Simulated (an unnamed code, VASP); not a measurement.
# ZnCu2SnSe4 in VASP and in the unnamed code

Contents of POSCAR:

```
ZnCu2SnSe4
1.0
   -2.8209156218      2.8209156218      5.6342602233
    2.8209156218     -2.8209156218      5.6342602233
    2.8209156218      2.8209156218     -5.6342602233
Cu Zn Sn Se
2 1 1 4
Direct
    0.0000000000      0.0000000000      0.0000000000
    0.7500000000      0.2500000000      0.5000000000
    0.2500000000      0.7500000000      0.5000000000
    0.5000000000      0.5000000000      0.0000000000
    0.1033254123      0.6291550772      0.9923444390
    0.3708449228      0.3631893618      0.4741703351
    0.6368106382      0.1109809733      0.0076555610
    0.8890190267      0.8966745877      0.5258296649
```

Contents of INCAR.step1:

```
PREC     = Accurate       # precision mode
ENCUT    = 520            # plane-wave cutoff, eV
ISMEAR   = -1             # smearing method
SIGMA    = 0.02           # smearing width, eV
LREAL    = False          # projectors in reciprocal space
LASPH    = True           # aspherical terms in the spheres
NELM     = 60             # most SCF steps
NBANDS   = 46             # bands
GGA      = PE             # functional
ALGO     = Normal         # electronic algorithm
EDIFF    = 1E-4           # SCF threshold, eV
LWAVE    = True           # write WAVECAR
LCHARG   = False          # write CHGCAR
```

INCAR.step2

```
PREC     = Accurate       # precision mode
ENCUT    = 520            # plane-wave cutoff, eV
EDIFF    = 1E-7           # SCF threshold, eV
ISMEAR   = -1             # smearing method
SIGMA    = 0.02           # smearing width, eV
LREAL    = False          # projectors in reciprocal space
LASPH    = True           # aspherical terms in the spheres
NELM     = 60             # most SCF steps
ALGO     = Normal         # electronic algorithm
ISIF     = 2              # what is computed and relaxed
LWAVE    = False          # write WAVECAR
LCHARG   = False          # write CHGCAR
METAGGA  = R2SCAN         # meta-GGA
LMIXTAU  = True         
NBANDS   = 46             # bands
ISTART   = 1
```

Contents of KPOINTS:

```
regular mesh
0
Gamma
  6 6 6
```

Input for the unnamed code:

```yaml
crystal:
  lattice:
    - [-2.8209156218, 2.8209156218, 5.6342602233]
    - [2.8209156218, -2.8209156218, 5.6342602233]
    - [2.8209156218, 2.8209156218, -5.6342602233]
  atoms:
    - { symbol: Cu, position: [0.0, 0.0, 0.0] }
    - { symbol: Cu, position: [0.75, 0.25, 0.5] }
    - { symbol: Zn, position: [0.25, 0.75, 0.5] }
    - { symbol: Sn, position: [0.5, 0.5, 0.0] }
    - { symbol: Se, position: [0.1033254123, 0.6291550772, 0.992344439] }
    - { symbol: Se, position: [0.3708449228, 0.3631893618, 0.4741703351] }
    - { symbol: Se, position: [0.6368106382, 0.1109809733, 0.007655561] }
    - { symbol: Se, position: [0.8890190267, 0.8966745877, 0.5258296649] }
kpoints:
  mp_grid: { grid: [6, 6, 6] }
hamiltonian:
  xc: r2scan
scf:
  occupations: { method: fermi_dirac, width: 0.02 }
  n_extra_bands: 6
output:
  forces: true
  stress: true
  eigenvalues: true
```

Alike in both runs: task single point; functional r2SCAN; k mesh 6 × 6 × 6; occupations fermi-dirac, width 0.02 eV; no spin polarisation.

|  | VASP | unnamed code |
| --- | --- | --- |
| version | VASP 6.6.1 | unnamed code |
| potentials or method | VASP PAW PBE potentials, release 64 (Cu, Zn, Sn_d, Se) | plane waves, PAW |
| plane-wave cutoff (eV) | 520 | 500 |
| valence electrons in the cell | 72 | 128 |

|  | VASP | unnamed code | unnamed code less VASP |
| --- | --- | --- | --- |
| pressure (GPa) | 2.2 | 2.1 | -0.08 |
| rms of the force components (eV/Å) | 0.023 | 0.026 | +0.0028 |

VASP's potentials were made for PBE, not for r2SCAN. Atom by atom the forces differ by 0.003 eV/Å (rms over components). VASP's potentials hold 72 valence electrons a cell and the unnamed code's 128, so a difference there can come from the potentials and not from the codes.

Time and hardware:

|  | VASP | unnamed code |
| --- | --- | --- |
| wall time | not given | 70 s |
| run on | 1 core | 2 threads |
| processor | Intel Xeon 6975P-C (Granite Rapids) | Arm Neoverse V1 |
| launch command | `mpirun -np 1 vasp_std > vasp.out` | `dft run input.yaml --threads 2 --pin off --max-ram 3686MiB --backend cpu --events-out ev --progress --plain --runs-dir out` |

Each run was timed once on a shared host, so it is rough. A time includes anything else that the run computed. The unnamed code was a development build.
